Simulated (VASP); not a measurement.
**TeMo2Br6: single point with PBE**

TeMo2Br6:

```
Mo Te Br
1.0
     0.00000    5.03386    5.03386
     5.03386    0.00000    5.03386
     5.03386    5.03386    0.00000
Mo Te Br
2 1 6
Direct
  0.25000 0.25000 0.25000
  0.75000 0.75000 0.75000
  0.00000 0.00000 0.00000
  0.75320 0.24680 0.24680
  0.24680 0.75320 0.24680
  0.24680 0.75320 0.75320
  0.75320 0.24680 0.75320
  0.24680 0.24680 0.75320
  0.75320 0.75320 0.24680
```

- Program: VASP 6.6.1
- Task: single point
- Functional: PBE
- Potentials or basis: VASP PAW PBE potentials, release 64 (Mo_sv, Te, Br)
- Cutoff: 520 eV
- k mesh: 6 × 6 × 6
- Occupations: fermi-dirac, width 0.1 eV
- Spin: no spin polarisation
- Dipole correction: no
- k mesh for the DOS: 9 × 9 × 9
- Occupations for the DOS: tetrahedron
- Further INCAR settings: ALGO = Normal; EDIFF = 1e-06

The valence electrons inside the program's atomic spheres are Mo 12.04; Te 3.35; Br 4.86.

Levels at points of the mesh, in eV from the Fermi level:
```
           k point  band 34  band 35  band 36  band 37  band 38  band 39  band 40  band 41  band 42  band 43
(0.00, 0.00, 0.00)    -0.55    -0.54    -0.54    -0.32    -0.32    -0.32    -0.27    -0.27    -0.27    -0.15
```

Run time: 5.4 min on 1 thread of Intel(R) Xeon(R) 6975P-C (Granite Rapids) (shared host), peak memory 0.6 GiB.

Caveat: the highest band is partly filled, so the run has too few bands; spin-orbit coupling is left out, which moves the levels of the heavy elements.
